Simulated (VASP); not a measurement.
# CrO2 in VASP: further runs

Runs on CrO2. Level: LDA+U. Tasks: single point, relaxation of the atoms.

Program: VASP 6.6.1. These are calculated values, not measurements. Logs are shortened: lines on timing, memory, paths and dates and some standing lists are left out, and cuts for length are marked.

## (1) The cell of the first run

The structure is tetragonal, space group P4_2/mnm (No. 136). The conventional cell has a = 4.471 Å, b = 4.471 Å, c = 2.995 Å, α = 90.00°, β = 90.00°, γ = 90.00°. Cr (site symmetry mmm) has 6 O at 1.93 to 1.94 Å within 2.6 Å. Within 2.6 Å of O (site symmetry m2m) lie 3 Cr at 1.93 to 1.94 Å and 1 O at 2.47 Å.

## (2) Single point, LDA+U, collinear spin, ferromagnetic start

Input file INCAR:

```
PREC = Accurate
ENCUT = 520
EDIFF = 1E-6
ISMEAR = -1
SIGMA = 0.1
LREAL = F
LASPH = T
NELM = 150
ALGO = Normal
ISIF = 2
LWAVE = F
LCHARG = F
ISPIN = 2
MAGMOM = 3 3 0 0 0 0
LORBIT = 11
LMAXMIX = 4
LDAU = T
LDAUTYPE = 2
LDAUL = 2 -1
LDAUU = 3 0
LDAUJ = 0 0
LDAUPRINT = 1
GGA = CA
NBANDS = 37
```

Input file KPOINTS:

```
regular mesh
0
Gamma
  6 6 9
```

Input file POSCAR:

```
CrO2
1.0
    4.4713430000      0.0000000000      0.0000000000
    0.0000000000      4.4713430000      0.0000000000
    0.0000000000      0.0000000000      2.9951760000
Cr O
2 4
Direct
    0.0000000000      0.5000000000      0.2499838078
    0.5000000000      0.0000000000      0.7500161922
    0.6952229498      0.1952229498      0.2500014299
    0.3047770502      0.8047770502      0.2500014299
    0.1952229498      0.3047770502      0.7499985701
    0.8047770502      0.6952229498      0.7499985701
```

Potentials or basis: VASP PAW LDA potentials, release 64 (Cr_pv, O).

Command:

```
$ cat potpaw_LDA.64/Cr_pv/POTCAR potpaw_LDA.64/O/POTCAR > POTCAR
$ mpirun -np 1 vasp_std > vasp.out
```

OUTCAR:

```text
PREC = Accurate
   ENCUT = 520
   EDIFF = 1E-6
   ISMEAR = -1
   LREAL = F
   LASPH = T
   NELM = 150
   ISIF = 2
   ISPIN = 2
   LORBIT = 11
   GGA = CA

 ion  position               nearest neighbor table
   1  0.000  0.500  0.250-   3 1.93   4 1.93   5 1.94   6 1.94   5 1.94   6 1.94
   2  0.500  0.000  0.750-   5 1.93   6 1.93   3 1.94   4 1.94   3 1.94   4 1.94
   3  0.695  0.195  0.250-   1 1.93   2 1.94   2 1.94
   4  0.305  0.805  0.250-   1 1.93   2 1.94   2 1.94
   5  0.195  0.305  0.750-   2 1.93   1 1.94   1 1.94
   6  0.805  0.695  0.750-   2 1.93   1 1.94   1 1.94

  LATTYP: Found a simple tetragonal cell.
 ALAT       =     4.4713430000
 C/A-ratio  =     0.6698604871

  Lattice vectors:

 A1 = (   4.4713430000,   0.0000000000,   0.0000000000)
 A2 = (   0.0000000000,   4.4713430000,   0.0000000000)
 A3 = (   0.0000000000,   0.0000000000,   2.9951760000)

Analysis of symmetry for initial positions (statically):
=====================================================================
 Subroutine PRICEL returns:
 Original cell was already a primitive cell.

 Routine SETGRP: Setting up the symmetry group for a
 simple tetragonal supercell.

 Subroutine GETGRP returns: Found  8 space group operations
 (whereof  4 operations were pure point group operations)
 out of a pool of 16 trial point group operations.

The static configuration has the point symmetry S_4 .
 The point group associated with its full space group is D_2d.

Analysis of symmetry for dynamics (positions and initial velocities):
=====================================================================
 Subroutine PRICEL returns:
 Original cell was already a primitive cell.

 Routine SETGRP: Setting up the symmetry group for a
 simple tetragonal supercell.

 Subroutine GETGRP returns: Found  8 space group operations
 (whereof  4 operations were pure point group operations)
 out of a pool of 16 trial point group operations.

The dynamic configuration has the point symmetry S_4 .
 The point group associated with its full space group is D_2d.

Analysis of structural, dynamic, and magnetic symmetry:
=====================================================================
 Subroutine PRICEL returns:
 Original cell was already a primitive cell.

 Routine SETGRP: Setting up the symmetry group for a
 simple tetragonal supercell.

 Subroutine GETGRP returns: Found  8 space group operations
 (whereof  4 operations were pure point group operations)
 out of a pool of 16 trial point group operations.

The overall configuration has the point symmetry S_4 .
 The point group associated with its full space group is D_2d.

 Subroutine INISYM returns: Found  8 space group operations
 (whereof  4 operations are pure point group operations),
 and found     1 'primitive' translations

----------------------------------------------------------------------------------------

                                     Primitive cell

  volume of cell :      59.8823

  direct lattice vectors                    reciprocal lattice vectors
     4.471343000  0.000000000  0.000000000     0.223646453  0.000000000  0.000000000
     0.000000000  4.471343000  0.000000000     0.000000000  0.223646453  0.000000000
     0.000000000  0.000000000  2.995176000     0.000000000  0.000000000  0.333870197

[... 157 lines left out ...]
  o =  0.1066  v =  0.0000  0.0000  0.0000  0.0000  0.0000  0.0000  0.0000  0.0000 -0.0000  1.0000      0.0000  0.0000  0.0000  0.0000  0.0000  0.0000  0.0000  0.0000  0.0000  0.0000
  o =  0.2916  v =  0.0000  0.0000  0.0000  0.0000  0.0000  0.0000 -0.7071  0.0000  0.7071  0.0000      0.0000  0.0000  0.0000  0.0000  0.0000  0.0000  0.0000  0.0000  0.0000  0.0000
  o =  0.2944  v =  0.0000  0.0000  0.0000  0.0000  0.0000 -0.8312  0.0000  0.5560 -0.0000  0.0000      0.0000  0.0000  0.0000  0.0000  0.0000  0.0000  0.0000  0.0000  0.0000  0.0000
  o =  0.3966  v =  0.0000  0.7071 -0.0000 -0.7071  0.0000  0.0000  0.0000  0.0000  0.0000  0.0000      0.0000  0.0000  0.0000  0.0000  0.0000  0.0000  0.0000  0.0000  0.0000  0.0000
  o =  0.4310  v =  0.8265 -0.0000 -0.5630  0.0000  0.0000  0.0000  0.0000  0.0000  0.0000  0.0000      0.0000  0.0000  0.0000  0.0000  0.0000  0.0000  0.0000  0.0000  0.0000  0.0000
  o =  0.5477  v =  0.0000  0.0000 -0.0000 -0.0000 -1.0000  0.0000  0.0000  0.0000  0.0000  0.0000      0.0000  0.0000  0.0000  0.0000  0.0000  0.0000  0.0000  0.0000  0.0000  0.0000
  o =  0.8140  v =  0.0000  0.7071  0.0000  0.7071 -0.0000  0.0000  0.0000  0.0000  0.0000  0.0000      0.0000  0.0000  0.0000  0.0000  0.0000  0.0000  0.0000  0.0000  0.0000  0.0000
  o =  0.9404  v =  0.5630 -0.0000  0.8265 -0.0000  0.0000  0.0000  0.0000  0.0000  0.0000  0.0000      0.0000  0.0000  0.0000  0.0000  0.0000  0.0000  0.0000  0.0000  0.0000  0.0000

atom =   2  type =  1  l = 2

 onsite density matrix

spin component  1

  0.5925 -0.0000 -0.2370  0.0000 -0.0000
 -0.0000  0.6053 -0.0000 -0.2087 -0.0000
 -0.2370 -0.0000  0.7790 -0.0000 -0.0000
  0.0000 -0.2087 -0.0000  0.6053 -0.0000
 -0.0000 -0.0000 -0.0000 -0.0000  0.5477

spin component  2

  0.2234 -0.0000  0.1062 -0.0000  0.0000
 -0.0000  0.1921 -0.0000  0.0995 -0.0000
  0.1062 -0.0000  0.1356  0.0000 -0.0000
 -0.0000  0.0995  0.0000  0.1921  0.0000
  0.0000 -0.0000 -0.0000  0.0000  0.1066

 occupancies and eigenvectors

  o =  0.0646  v =  0.0000  0.0000  0.0000  0.0000  0.0000  0.5560  0.0000 -0.8312  0.0000 -0.0000      0.0000  0.0000  0.0000  0.0000  0.0000  0.0000  0.0000  0.0000  0.0000  0.0000
  o =  0.0926  v =  0.0000  0.0000  0.0000  0.0000  0.0000  0.0000  0.7071 -0.0000 -0.7071 -0.0000      0.0000  0.0000  0.0000  0.0000  0.0000  0.0000  0.0000  0.0000  0.0000  0.0000
  o =  0.1066  v =  0.0000  0.0000  0.0000  0.0000  0.0000  0.0000  0.0000 -0.0000  0.0000  1.0000      0.0000  0.0000  0.0000  0.0000  0.0000  0.0000  0.0000  0.0000  0.0000  0.0000
  o =  0.2916  v =  0.0000  0.0000  0.0000  0.0000  0.0000  0.0000  0.7071  0.0000  0.7071 -0.0000      0.0000  0.0000  0.0000  0.0000  0.0000  0.0000  0.0000  0.0000  0.0000  0.0000
  o =  0.2944  v =  0.0000  0.0000  0.0000  0.0000  0.0000 -0.8312  0.0000 -0.5560  0.0000 -0.0000      0.0000  0.0000  0.0000  0.0000  0.0000  0.0000  0.0000  0.0000  0.0000  0.0000
  o =  0.3966  v =  0.0000  0.7071  0.0000  0.7071  0.0000  0.0000  0.0000  0.0000  0.0000  0.0000      0.0000  0.0000  0.0000  0.0000  0.0000  0.0000  0.0000  0.0000  0.0000  0.0000
  o =  0.4310  v = -0.8265  0.0000 -0.5630  0.0000 -0.0000  0.0000  0.0000  0.0000  0.0000  0.0000      0.0000  0.0000  0.0000  0.0000  0.0000  0.0000  0.0000  0.0000  0.0000  0.0000
  o =  0.5477  v =  0.0000  0.0000  0.0000  0.0000 -1.0000  0.0000  0.0000  0.0000  0.0000  0.0000      0.0000  0.0000  0.0000  0.0000  0.0000  0.0000  0.0000  0.0000  0.0000  0.0000
  o =  0.8140  v =  0.0000  0.7071 -0.0000 -0.7071 -0.0000  0.0000  0.0000  0.0000  0.0000  0.0000      0.0000  0.0000  0.0000  0.0000  0.0000  0.0000  0.0000  0.0000  0.0000  0.0000
  o =  0.9404  v =  0.5630  0.0000 -0.8265  0.0000 -0.0000  0.0000  0.0000  0.0000  0.0000  0.0000      0.0000  0.0000  0.0000  0.0000  0.0000  0.0000  0.0000  0.0000  0.0000  0.0000

 number of electron      48.0000000 magnetization       3.9999339

 Free energy of the ion-electron system (eV)
  ---------------------------------------------------
  ext. energy  EPLUGINS =         0.00000000
  ---------------------------------------------------
  free energy    TOTEN  =       -50.18499826 eV

  energy without entropy =      -50.14864338  energy(sigma->0) =      -50.16682082

 E-fermi :   4.5307     XC(G=0): -12.2228

 val. band max:        4.5302080354   @ k =   0.3333   0.3333   0.4444
 cond. band min:       4.5413909860   @ k =   0.1667   0.1667   0.1111
 fundamental gap:      0.0111829506
 Fermi energy:         4.5307360614

 spin component 1

 k-point     1 :       0.0000    0.0000    0.0000
  band No.  band energies     occupation
      1     -39.8644      1.00000
      2     -39.8644      1.00000
      3     -39.7655      1.00000
      4     -39.7655      1.00000
      5     -39.6074      1.00000
      6     -39.5951      1.00000
[... 1865 lines left out ...]
     35      15.2219      0.00000
     36      15.2219      0.00000

 [... further k-points ...]

 [bands above 36 left out]

------------------------ aborting loop because EDIFF is reached ----------------------------------------

  FORCE on cell =-STRESS in cart. coord.  units (eV):
  Direction    XX          YY          ZZ          XY          YZ          ZX
  --------------------------------------------------------------------------------------
  -------------------------------------------------------------------------------------
  Total       -5.8030554     -5.8030554     -7.6175244      0.0000000      0.0000000      0.0000000
  in kB     -155.2633593   -155.2633593   -203.8102952      0.0000000      0.0000000      0.0000000
  external PRESSURE =    -171.4456713 kB  Pullay stress =       0.0000000 kB

 VOLUME and BASIS-vectors are now :
 -----------------------------------------------------------------------------
  energy-cutoff  :      520.00
  volume of cell :       59.88
      direct lattice vectors                 reciprocal lattice vectors
     4.471343000  0.000000000  0.000000000     0.223646453  0.000000000  0.000000000
     0.000000000  4.471343000  0.000000000     0.000000000  0.223646453  0.000000000
     0.000000000  0.000000000  2.995176000     0.000000000  0.000000000  0.333870197

 POSITION                                       TOTAL-FORCE (eV/Angst)
 -----------------------------------------------------------------------------------
      0.00000      2.23567      0.74875         0.000000      0.000000      0.000457
      2.23567      0.00000      2.24643         0.000000      0.000000     -0.000457
      3.10858      0.87291      0.74880         0.089735      0.089735      0.000100
      1.36276      3.59843      0.74880        -0.089735     -0.089735      0.000100
      0.87291      1.36276      2.24638         0.089735     -0.089735     -0.000100
      3.59843      3.10858      2.24638        -0.089735      0.089735     -0.000100
 -----------------------------------------------------------------------------------
    total drift:                               -0.000000     -0.000000     -0.000000

  FREE ENERGIE OF THE ION-ELECTRON SYSTEM (eV)
  ---------------------------------------------------
  free  energy   TOTEN  =       -50.1849982583 eV

  energy  without entropy=      -50.1486433785  energy(sigma->0) =      -50.16682082

 total charge

# of ion       s       p       d       tot
------------------------------------------
    1        0.349   6.432   3.944  10.725
    2        0.349   6.432   3.944  10.725
    3        1.557   3.422   0.000   4.979
    4        1.557   3.422   0.000   4.979
    5        1.557   3.422   0.000   4.979
    6        1.557   3.422   0.000   4.979
--------------------------------------------------
tot          6.927  26.553   7.889  41.368

 magnetization (x)

# of ion       s       p       d       tot
------------------------------------------
    1        0.029   0.028   2.277   2.334
    2        0.029   0.028   2.277   2.334
    3       -0.005  -0.169   0.000  -0.174
    4       -0.005  -0.169   0.000  -0.174
    5       -0.005  -0.169   0.000  -0.174
    6       -0.005  -0.169   0.000  -0.174
--------------------------------------------------
tot          0.036  -0.619   4.554   3.971
```

Run time: 4.1 min. Hardware: 1 thread of AMD EPYC 7R43 (Zen 3), shared host; peak memory 0.22 GiB.

What came out:

```
Free energy                                           : -50.1850 eV
Pressure                                              : -17.1 GPa
Largest force                                         : 0.127 eV/Å
Band gap on the k mesh                                : zero (filled and empty bands overlap)
Net moment                                            : 4.00 μB per cell
Site moments                                          : Cr +2.33; O -0.17 μB
Valence electrons inside the program's atomic spheres : Cr 10.72; O 4.98
```

Forces in eV/Å, atoms in the order of the input:
```
Cr   0.000  0.000  0.000
Cr   0.000  0.000  0.000
O    0.090  0.090  0.000
O   -0.090 -0.090  0.000
O    0.090 -0.090  0.000
O   -0.090  0.090  0.000
```

Levels at points of the mesh, in eV from the Fermi level:
Spin up:
| k point | band 23 | band 24 | band 25 | band 26 | band 27 | band 28 | band 29 | band 30 |
| --- | --- | --- | --- | --- | --- | --- | --- | --- |
| (0.00, 0.00, 0.00) | -1.23 | -1.20 | -0.68 | -0.68 | -0.14 | 1.18 | 1.20 | 2.97 |
| (0.50, 0.00, 0.00) | -1.03 | -1.03 | -0.67 | -0.67 | 0.42 | 0.42 | 2.96 | 2.96 |
| (0.50, 0.50, 0.00) | -1.68 | -1.68 | -1.55 | -1.55 | 1.02 | 1.02 | 2.67 | 2.67 |
Spin down:
| k point | band 19 | band 20 | band 21 | band 22 | band 23 | band 24 | band 25 | band 26 |
| --- | --- | --- | --- | --- | --- | --- | --- | --- |
| (0.00, 0.00, 0.00) | -1.39 | -0.99 | -0.99 | -0.59 | 2.03 | 2.06 | 2.31 | 2.38 |
| (0.50, 0.00, 0.00) | -2.43 | -2.43 | -1.36 | -1.36 | 2.60 | 2.60 | 2.91 | 2.91 |
| (0.50, 0.50, 0.00) | -2.21 | -2.21 | -1.75 | -1.75 | 2.03 | 2.03 | 2.39 | 2.39 |

Eigenvalues of the final occupation matrices:
```csv
site,spin,trace,eigenvalues
site 1 d,1,3.13,0.40 0.43 0.55 0.81 0.94
site 1 d,2,0.85,0.06 0.09 0.11 0.29 0.29
site 2 d,1,3.13,0.40 0.43 0.55 0.81 0.94
site 2 d,2,0.85,0.06 0.09 0.11 0.29 0.29
```

Caveat: the cell stands under tension; the run started ferromagnetic, and an antiferromagnetic order may lie lower in energy. The state reached can hang on the start; a lower one may exist.

## (3) Relaxation of the atoms, LDA+U, collinear spin, ferromagnetic start

Input file INCAR:

```
SYSTEM = CrO2
PREC     = Accurate       ! precision mode
ENCUT    = 520            ! plane-wave cutoff, eV
EDIFF    = 1E-7           ! SCF threshold, eV
ISMEAR   = -1             ! smearing method
SIGMA    = 0.1            ! smearing width, eV
LREAL    = .FALSE.        ! projectors in reciprocal space
LASPH    = .TRUE.         ! aspherical terms in the spheres
NELM     = 150            ! most SCF steps
ALGO     = Normal         ! electronic algorithm
ISIF     = 2              ! what is computed and relaxed
LWAVE    = .FALSE.        ! write WAVECAR
LCHARG   = .FALSE.        ! write CHGCAR
ISPIN    = 2              ! spin polarisation
MAGMOM   = 3 3 0 0 0 0    ! initial moments
LORBIT   = 11             ! projections on sites
LMAXMIX  = 4              ! l up to which the mixer works
LDAU     = .TRUE.         ! DFT+U
LDAUTYPE = 2            
LDAUL    = 2 -1           ! shell
LDAUU    = 3 0            ! U, eV
LDAUJ    = 0 0          
LDAUPRINT= 1            
IBRION   = 2              ! ionic algorithm
NSW      = 80             ! ionic steps
EDIFFG   = -0.01          ! ionic threshold
KPAR     = 4
```

Input file KPOINTS:

```
regular mesh
0
G
  6 6 9
  0 0 0
```

Input file POSCAR:

```
CrO2
1.0
    4.4713430000      0.0000000000      0.0000000000
    0.0000000000      4.4713430000      0.0000000000
    0.0000000000      0.0000000000      2.9951760000
Cr O
2 4
Direct
    0.0000000000      0.5000000000      0.2384504984
    0.5000000000      0.0000000000      0.7615495016
    0.7017069994      0.2017069994      0.2536234999
    0.2982930006      0.7982930006      0.2536234999
    0.2017069994      0.2982930006      0.7463765001
    0.7982930006      0.7017069994      0.7463765001
```

Potentials or basis: VASP PAW LDA potentials, release 64 (Cr_pv, O).

Command:

```
$ cat potpaw_LDA.64/Cr_pv/POTCAR potpaw_LDA.64/O/POTCAR > POTCAR
$ mpirun -np 4 vasp_std > vasp.out
```

Run time: 3 min. Hardware: 4 MPI ranks of Intel Xeon Platinum 8488C (Sapphire Rapids), shared host; peak memory 0.25 GiB.

Results (log left out):

* Free energy: -50.1871 eV
* Energy gained by relaxing: 7.1 meV/atom
* Ionic steps: 6
* Pressure after relaxing: -17.2 GPa
* Largest force after relaxing: 0.004 eV/Å
* Band gap on the k mesh: zero (filled and empty bands overlap)
* Net moment: 4.00 μB per cell
* Site moments: Cr +2.33; O -0.17 μB
* Valence electrons inside the program's atomic spheres: Cr 10.72; O 4.98

Forces on the atoms (eV/Å):
```
Cr   0.000  0.000  0.003
Cr   0.000  0.000 -0.003
O   -0.001 -0.001  0.004
O    0.001  0.001  0.004
O   -0.001  0.001 -0.004
O    0.001 -0.001 -0.004
```

Stress tensor (GPa, compression positive):
```
-15.57   0.00   0.00
  0.00 -15.57   0.00
  0.00   0.00 -20.43
```

The path:
```
step  energy change (eV)  largest force (eV/Å)  pressure (GPa)
   1              0.0000                0.5059          -17.52
   2             -0.0358                0.1725          -17.33
   3             -0.0397                0.1418          -17.09
   4             -0.0417                0.0740          -17.14
   5             -0.0427                0.0309          -17.18
   6             -0.0428                0.0038          -17.19
```

Final structure:
```
CELL_PARAMETERS angstrom
4.47134 0.00000 0.00000
0.00000 4.47134 0.00000
0.00000 0.00000 2.99518
ATOMIC_POSITIONS crystal
Cr 0.00000 0.50000 0.24994
Cr 0.50000 0.00000 0.75006
O 0.69652 0.19652 0.24994
O 0.30348 0.80348 0.24994
O 0.19652 0.30348 0.75006
O 0.80348 0.69652 0.75006
```

Levels at points of the mesh, in eV from the Fermi level:
Spin up:
```
           k point  band 22  band 23  band 24  band 25  band 26  band 27  band 28  band 29  band 30  band 31
(0.00, 0.00, 0.00)    -1.67    -1.21    -1.18    -0.69    -0.69    -0.14     1.19     1.21     2.96     2.96
(0.50, 0.00, 0.00)    -1.40    -1.02    -1.02    -0.64    -0.64     0.42     0.42     2.95     2.95     3.39
(0.50, 0.50, 0.00)    -2.07    -1.69    -1.69    -1.58    -1.58     1.03     1.03     2.68     2.68     2.98
```
Spin down:
```tsv
k point	band 20	band 21	band 22	band 23	band 24	band 25
(0.00, 0.00, 0.00)	-0.99	-0.99	-0.58	2.02	2.03	2.28
(0.50, 0.00, 0.00)	-2.43	-1.34	-1.34	2.57	2.57	2.93
(0.50, 0.50, 0.00)	-2.20	-1.78	-1.78	2.01	2.01	2.39
```

Eigenvalues of the final occupation matrices:
| site | spin | trace | eigenvalues |
| --- | --- | --- | --- |
| site 1 d | 1 | 3.13 | 0.40 0.43 0.54 0.82 0.94 |
| site 1 d | 2 | 0.85 | 0.06 0.09 0.11 0.29 0.30 |
| site 2 d | 1 | 3.13 | 0.40 0.43 0.54 0.82 0.94 |
| site 2 d | 2 | 0.85 | 0.06 0.09 0.11 0.29 0.30 |

Caveat: the run started ferromagnetic, and an antiferromagnetic order may lie lower in energy. The state reached can hang on the start; a lower one may exist.

The gap in the log of VASP goes by the Fermi energy; the results here count the filled bands.